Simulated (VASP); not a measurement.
# Nb (R-3m) in VASP: a series of runs

The runs below take Nb through single point, relaxation of cell and atoms, with PBEsol.

Program: VASP 6.6.1. These are calculated values, not measurements. Logs are shortened: lines on timing, memory, paths and dates and some standing lists are left out, and cuts for length are marked.

## Step 1: The cell of the first run

Symmetry: R-3m, No. 166, trigonal system. The conventional cell has a = 3.133 Å, b = 3.133 Å, c = 6.321 Å, α = 90.00°, β = 90.00°, γ = 120.00°. Within 3.7 Å of Nb (site symmetry -3m) lie 12 Nb at 2.78 to 3.13 Å.

## Step 2: Single point, PBEsol

INCAR

```
SYSTEM = Nb
ALGO = Normal
EDIFF = 1E-6
ENCUT = 500
GGA = PS
GGA_COMPAT = .FALSE.
ISIF = 2
ISMEAR = 0
LASPH = .TRUE.
LCHARG = .FALSE.
LREAL = .FALSE.
LWAVE = .FALSE.
NBANDS = 12
NELM = 120
PREC = Accurate
SIGMA = 0.1
```

KPOINTS

```
k-points
0
G
  21 21 21
  0 0 0
```

POSCAR

```
Nb
1.0
    1.5662726248      0.9042879215      2.1070888634
   -1.5662726248      0.9042879215      2.1070888634
    0.0000000000     -1.8085758431      2.1070888634
Nb
1
Direct
    0.0000000000      0.0000000000      0.0000000000
```

Potentials or basis: VASP PAW PBE potentials, release 64 (Nb_sv).

Command:

```
> cat potpaw_PBE.64/Nb_sv/POTCAR > POTCAR
> mpirun -np 1 vasp_std > vasp.out
```

OUTCAR:

```text
SYSTEM = Nb
   EDIFF = 1E-6
   ENCUT = 500
   GGA = PS
   ISIF = 2
   ISMEAR = 0
   LASPH = .TRUE.
   LREAL = .FALSE.
   NELM = 120
   PREC = Accurate

 ion  position               nearest neighbor table
   1  0.000  0.000  0.000-

  LATTYP: Found a trigonal (rhomboedric) cell.
 ALAT       =     2.7768273368
 COS(alpha) =     0.3636926230

  Lattice vectors:

 A1 = (   1.5662726248,   0.9042879215,   2.1070888634)
 A2 = (  -1.5662726248,   0.9042879215,   2.1070888634)
 A3 = (   0.0000000000,  -1.8085758431,   2.1070888634)

Analysis of symmetry for initial positions (statically):
=====================================================================
 Subroutine PRICEL returns:
 Original cell was already a primitive cell.

 Routine SETGRP: Setting up the symmetry group for a
 trigonal (rhombohedral) supercell.

 Subroutine GETGRP returns: Found 12 space group operations
 (whereof 12 operations were pure point group operations)
 out of a pool of 12 trial point group operations.

The static configuration has the point symmetry D_3d.

Analysis of symmetry for dynamics (positions and initial velocities):
=====================================================================
 Subroutine PRICEL returns:
 Original cell was already a primitive cell.

 Routine SETGRP: Setting up the symmetry group for a
 trigonal (rhombohedral) supercell.

 Subroutine GETGRP returns: Found 12 space group operations
 (whereof 12 operations were pure point group operations)
 out of a pool of 12 trial point group operations.

The dynamic configuration has the point symmetry D_3d.

 Subroutine INISYM returns: Found 12 space group operations
 (whereof 12 operations are pure point group operations),
 and found     1 'primitive' translations

----------------------------------------------------------------------------------------

                                     Primitive cell

  volume of cell :      17.9064

  direct lattice vectors                    reciprocal lattice vectors
     1.566272625  0.904287922  2.107088863     0.319229227  0.184307080  0.158196144
    -1.566272625  0.904287922  2.107088863    -0.319229227  0.184307080  0.158196144
     0.000000000 -1.808575843  2.107088863     0.000000000 -0.368614161  0.158196144

  length of vectors
     2.776827337  2.776827337  2.776827337     0.401126438  0.401126438  0.401126438

  position of ions in fractional coordinates (direct lattice)
     0.000000000  0.000000000  0.000000000

  ion indices of the primitive-cell ions
   primitive index   ion index
                 1           1

----------------------------------------------------------------------------------------

 KPOINTS: k-points

Automatic generation of k-mesh.
 Grid dimensions read from file:
 generate k-points for:   21   21   21

 Generating k-lattice:

  Cartesian coordinates                     Fractional coordinates (reciprocal lattice)
     0.015201392  0.008776528  0.007533150     0.047619048  0.000000000  0.000000000
    -0.015201392  0.008776528  0.007533150     0.000000000  0.047619048  0.000000000
     0.000000000 -0.017553055  0.007533150     0.000000000  0.000000000  0.047619048

  Length of vectors
     0.019101259  0.019101259  0.019101259

  Shift w.r.t. Gamma in fractional coordinates (k-lattice)
     0.000000000  0.000000000  0.000000000

 Subroutine IBZKPT returns following result:
 ===========================================

 Found    891 irreducible k-points:

 Following reciprocal coordinates:
            Coordinates               Weight
  0.000000  0.000000  0.000000      1.000000
  0.047619  0.000000  0.000000      6.000000
  0.095238  0.000000  0.000000      6.000000
  0.142857  0.000000  0.000000      6.000000
  0.190476  0.000000  0.000000      6.000000
  0.238095  0.000000 -0.000000      6.000000
[... 16 lines left out ...]
 -0.428571  0.047619  0.000000     12.000000
 -0.380952  0.047619  0.000000     12.000000
 [... further k-points ...]
   k-points           NKPTS =    891   k-points in BZ     NKDIM =    891   number of bands    NBANDS=     12
   number of dos      NEDOS =    301   number of ions     NIONS =      1
   total plane-waves  NPLWV =   8000
   dimension x,y,z NGX =    20 NGY =   20 NGZ =   20
   dimension x,y,z NGXF=    40 NGYF=   40 NGZF=   40
   ions per type =               1
   NGX,Y,Z   is equivalent  to a cutoff of  11.97, 11.97, 11.97 a.u.
   NGXF,Y,Z  is equivalent  to a cutoff of  23.95, 23.95, 23.95 a.u.
 SYSTEM =  Nb
   PREC   = accura    normal or accurate (medium, high low for compatibility)
   ISTART =      0    job   : 0-new  1-cont  2-samecut
   ICHARG =      2    charge: 1-file 2-atom 10-const
   ISPIN  =      1    spin polarized calculation?
   LNONCOLLINEAR =      F non collinear calculations
   LSORBIT =      F    spin-orbit coupling
   LASPH  =      T    aspherical Exc in radial PAW
   ENCUT  =  500.0 eV  36.75 Ry    6.06 a.u.   5.06  5.06  5.06*2*pi/ulx,y,z
   NELM   =    120;   NELMIN=  2; NELMDL= -5     # of ELM steps
   EDIFF  = 0.1E-05   stopping-criterion for ELM
   LREAL  =      F    real-space projection
   EDIFFG = 0.1E-04   stopping-criterion for IOM
   NSW    =      0    number of steps for IOM
   IBRION =     -1    ionic relax: 0-MD 1-quasi-New 2-CG
   NFREE  =      0    steps in history (QN), initial steepest desc. (CG)
   ISIF   =      2    stress and relaxation
   ISYM   =      2    0-nonsym 1-usesym 2-fastsym
   POTIM  = 0.5000    time-step for ionic-motion
   TEBEG  =    0.0;   TEEND  =   0.0 temperature during run
   PSTRESS=    0.0 pullay stress
   NELECT =      13.0000    total number of electrons
   NUPDOWN=      -1.0000    fix difference up-down
   EMIN   =  10.00;   EMAX   =-10.00  energy-range for DOS
   EFERMI =   0.00;   METHOD = LEGACY
   ISMEAR =     0;   SIGMA  =   0.10  broadening in eV -4-tet -1-fermi 0-gaus
   EFERMI_NEDOS =   21; number of points for ismear=-14 and -15
   IALGO  =     38    algorithm
   IMIX   =      4    mixing-type and parameters
     AMIX     =   0.40;   BMIX     =  1.00
     AMIX_MAG =   1.60;   BMIX_MAG =  1.00
  volume/ion in A,a.u.               =      17.91       120.84
  Fermi-wavevector in a.u.,A,eV,Ry     =   1.471363  2.780473 29.455384  2.164910
  Thomas-Fermi vector in A             =   2.586508
   LORBIT       =      0    0 simple, 1 ext, 2 COOP (PROOUT), +10 PAW based schemes
   GGA     = PS    functional components
   LHFCALC =     F    Hartree Fock is set to
   AEXX    =    0.0000 exact exchange contribution
   IVDW    =     0    specifies the selected vdW correction
   LEPSILON=     F    determine dielectric tensor
   LRPA    =     F    only Hartree local field effects (RPA)
 non-spin polarized calculation
 Gauss-broadening in eV      SIGMA  =   0.10
  energy-cutoff  :      500.00
  volume of cell :       17.91
 maximum number of plane-waves:       467
   NGX = 11   NGY = 11   NGZ = 11

 number of electron      13.0000002 magnetization

 Free energy of the ion-electron system (eV)
  ---------------------------------------------------
  ext. energy  EPLUGINS =         0.00000000
  ---------------------------------------------------
  free energy    TOTEN  =       -10.67691957 eV

  energy without entropy =      -10.67053364  energy(sigma->0) =      -10.67372660

 E-fermi :  11.3569     XC(G=0): -12.6251

 val. band max:       11.3518170748   @ k =  -0.4762   0.2857   0.0952
 cond. band min:      11.3571056536   @ k =  -0.1905  -0.2857   0.0476
 fundamental gap:      0.0052885788
 Fermi energy:        11.3569280422

 k-point     1 :       0.0000    0.0000    0.0000
  band No.  band energies     occupation
      1     -43.0953      2.00000
      2     -18.4739      2.00000
      3     -18.4739      2.00000
      4     -18.0900      2.00000
      5       5.1939      2.00000
      6      10.2637      2.00000
      7      10.2637      2.00000
      8      13.8552      0.00000
      9      14.8857      0.00000
     10      14.8857      0.00000
     11      23.4878      0.00000
     12      27.2782      0.00000

 k-point     2 :       0.0476    0.0000    0.0000
  band No.  band energies     occupation
      1     -43.0905      2.00000
      2     -18.4992      2.00000
      3     -18.4743      2.00000
      4     -18.1027      2.00000
      5       5.2772      2.00000
      6      10.2740      2.00000
      7      10.2822      2.00000
      8      13.8461      0.00000
      9      14.8355      0.00000
     10      14.8594      0.00000
     11      23.6485      0.00000
     12      27.0990      0.00000

 k-point     3 :       0.0952    0.0000    0.0000
  band No.  band energies     occupation
      1     -43.0765      2.00000
      2     -18.5783      2.00000
      3     -18.4753      2.00000
      4     -18.1333      2.00000
      5       5.5184      2.00000
      6      10.2991      2.00000
      7      10.3317      2.00000
      8      13.8364      0.00000
      9      14.7052      0.00000
     10      14.7927      0.00000
     11      24.0995      0.00000
     12      26.6098      0.00000
[... 286 lines left out ...]
 k-point    23 :      -0.4286    0.0476    0.0000
  band No.  band energies     occupation
      1     -42.8792      2.00000
      2     -19.7909      2.00000
      3     -18.5098      2.00000
      4     -18.3042      2.00000
      5       7.6892      2.00000
      6      10.1839      2.00000
      7      12.1634      0.00000
      8      13.4779      0.00000
      9      15.3487      0.00000
     10      16.3142      0.00000
     11      22.3613      0.00000
     12      24.5386      0.00000

 k-point    24 :      -0.3810    0.0476    0.0000
  band No.  band energies     occupation
      1     -42.8966      2.00000
      2     -19.6849      2.00000
      3     -18.5121      2.00000
      4     -18.2957      2.00000
      5       7.6569      2.00000
      6      10.2562      2.00000
      7      11.7314      0.00000
      8      13.5226      0.00000
      9      15.1747      0.00000
     10      16.1032      0.00000
     11      22.5246      0.00000
     12      25.0310      0.00000

 [... further k-points ...]
[... 5 lines left out ...]
  --------------------------------------------------------------------------------------
  -------------------------------------------------------------------------------------
  Total       -0.0317950     -0.0317950     -0.0238913      0.0000000      0.0000000      0.0000000
  in kB       -2.8448638     -2.8448638     -2.1376782      0.0000000      0.0000000      0.0000000
  external PRESSURE =      -2.6091353 kB  Pullay stress =       0.0000000 kB

 VOLUME and BASIS-vectors are now :
 -----------------------------------------------------------------------------
  energy-cutoff  :      500.00
  volume of cell :       17.91
      direct lattice vectors                 reciprocal lattice vectors
     1.566272625  0.904287922  2.107088863     0.319229227  0.184307080  0.158196144
    -1.566272625  0.904287922  2.107088863    -0.319229227  0.184307080  0.158196144
     0.000000000 -1.808575843  2.107088863     0.000000000 -0.368614161  0.158196144

 POSITION                                       TOTAL-FORCE (eV/Angst)
 -----------------------------------------------------------------------------------
      0.00000      0.00000      0.00000         0.000000     -0.000000      0.000000
 -----------------------------------------------------------------------------------
    total drift:                               -0.000000      0.000000      0.000000

  FREE ENERGIE OF THE ION-ELECTRON SYSTEM (eV)
  ---------------------------------------------------
  free  energy   TOTEN  =       -10.6769195696 eV

  energy  without entropy=      -10.6705336380  energy(sigma->0) =      -10.67372660
```

It took 49 s on 1 thread of Intel Xeon 6975P-C (Granite Rapids), shared host; peak memory 0.27 GiB.

Results:

| Quantity | Value |
| --- | --- |
| Free energy | -10.6769 eV |
| Pressure | -0.3 GPa |

Caveat: the PAW data sets were made with another functional, which shifts forces and pressure a little.

## Step 3: Relaxation of cell and atoms, PBEsol

This run uses another cell than the first one, of 18.08 Å³/atom, 1.009 times its volume.

INCAR

```
PREC = Accurate
ENCUT = 500
EDIFF = 1E-7
ISMEAR = 0
SIGMA = 0.1
LREAL = False
LASPH = True
NELM = 120
ALGO = Normal
ISIF = 3
LWAVE = False
LCHARG = False
GGA = PS
IBRION = 2
NSW = 100
EDIFFG = -0.01
GGA_COMPAT = False
NELMIN = 4
```

KPOINTS

```
Automatic mesh
0
Gamma
  21 21 21
```

POSCAR

```
Nb
1.0
    1.5675533858      0.9050273692      2.1235651155
   -1.5675533858      0.9050273692      2.1235651155
    0.0000000000     -1.8100547385      2.1235651155
Nb
1
Direct
    0.0000000000      0.0000000000      0.0000000000
```

Potentials or basis: VASP PAW PBE potentials, release 64 (Nb_sv).

Command:

```
> cat potpaw_PBE.64/Nb_sv/POTCAR > POTCAR
> mpirun -np 1 vasp_std > vasp.out
```

OUTCAR:

```text
PREC = Accurate
   ENCUT = 500
   EDIFF = 1E-7
   ISMEAR = 0
   LREAL = False
   LASPH = True
   NELM = 120
   ISIF = 3
   GGA = PS
   IBRION = 2
   NSW = 100
   EDIFFG = -0.01
   NELMIN = 4

 ion  position               nearest neighbor table
   1  0.000  0.000  0.000-

  LATTYP: Found a trigonal (rhomboedric) cell.
 ALAT       =     2.7903094732
 COS(alpha) =     0.3687957281

  Lattice vectors:

 A1 = (   1.5675533858,   0.9050273692,   2.1235651155)
 A2 = (  -1.5675533858,   0.9050273692,   2.1235651155)
 A3 = (   0.0000000000,  -1.8100547385,   2.1235651155)

Analysis of symmetry for initial positions (statically):
[... 354 lines left out ...]

  energy without entropy =      -10.67079100  energy(sigma->0) =      -10.67398212

 E-fermi :  11.3841     XC(G=0): -12.6351

 val. band max:       11.3836589442   @ k =   0.3810   0.2857   0.1429
 cond. band min:      11.3842864682   @ k =  -0.1905  -0.2857   0.0476
 fundamental gap:      0.0006275241
 Fermi energy:        11.3841313544

 k-point     1 :       0.0000    0.0000    0.0000
  band No.  band energies     occupation
      1     -43.0672      2.00000
      2     -18.4419      2.00000
      3     -18.4419      2.00000
      4     -18.0572      2.00000
      5       5.2165      2.00000
      6      10.2911      2.00000
      7      10.2911      2.00000
      8      13.8786      0.00000
      9      14.9166      0.00000
     10      14.9166      0.00000
[... 287 lines left out ...]
 k-point    24 :      -0.3810    0.0476    0.0000
  band No.  band energies     occupation
      1     -42.8671      2.00000
      2     -19.6597      2.00000
      3     -18.4808      2.00000
      4     -18.2641      2.00000
      5       7.6783      2.00000
      6      10.2822      2.00000
      7      11.7634      0.00000
      8      13.5454      0.00000
      9      15.2123      0.00000
     10      16.1418      0.00000

 [... further k-points ...]
[... 5 lines left out ...]
  --------------------------------------------------------------------------------------
  -------------------------------------------------------------------------------------
  Total        0.0046792      0.0046792      0.0054809      0.0000000     -0.0000000      0.0000000
  in kB        0.4194635      0.4194635      0.4913233      0.0000000     -0.0000000      0.0000000
  external PRESSURE =       0.4434167 kB  Pullay stress =       0.0000000 kB
[... 16 lines left out ...]
  FREE ENERGIE OF THE ION-ELECTRON SYSTEM (eV)
  ---------------------------------------------------
  free  energy   TOTEN  =       -10.6771732465 eV

  energy  without entropy=      -10.6707909965  energy(sigma->0) =      -10.67398212

 reached required accuracy - stopping structural energy minimisation
```

Run time: 3 min. Hardware: 1 thread of Intel Xeon 6975P-C (Granite Rapids), shared host; peak memory 0.28 GiB.

What came out:

```yaml
Free_energy: -10.6772 eV
Relaxed_volume: 17.87 Å³/atom
Relaxed_cell: a = 2.776 Å, b = 2.776 Å, c = 2.776 Å, α = 68.64°, β = 68.64°, γ = 68.64°
Space_group_after_relaxing_to_0.05_Å: R-3m (No. 166)
Energy_gained_by_relaxing: 1.4 meV/atom
Ionic_steps: 6
Pressure_after_relaxing: 0.0 GPa
```

The path:
```
step  energy change (eV)  largest force (eV/Å)  pressure (GPa)  volume (Å³)
   1              0.0000                0.0000           -1.87        18.08
   2              0.0024                0.0000            3.50        17.53
   3             -0.0013                0.0000            0.05        17.87
   4             -0.0013                0.0000            0.10        17.87
   5             -0.0014                0.0000            0.06        17.87
   6             -0.0014                0.0000            0.04        17.87
```

Final structure:
```
CELL_PARAMETERS angstrom
1.56496 0.90353 2.10666
-1.56496 0.90353 2.10666
0.00000 -1.80706 2.10666
ATOMIC_POSITIONS crystal
Nb 0.00000 0.00000 0.00000
```

Caveat: the PAW data sets were made with another functional, which shifts forces and pressure a little.
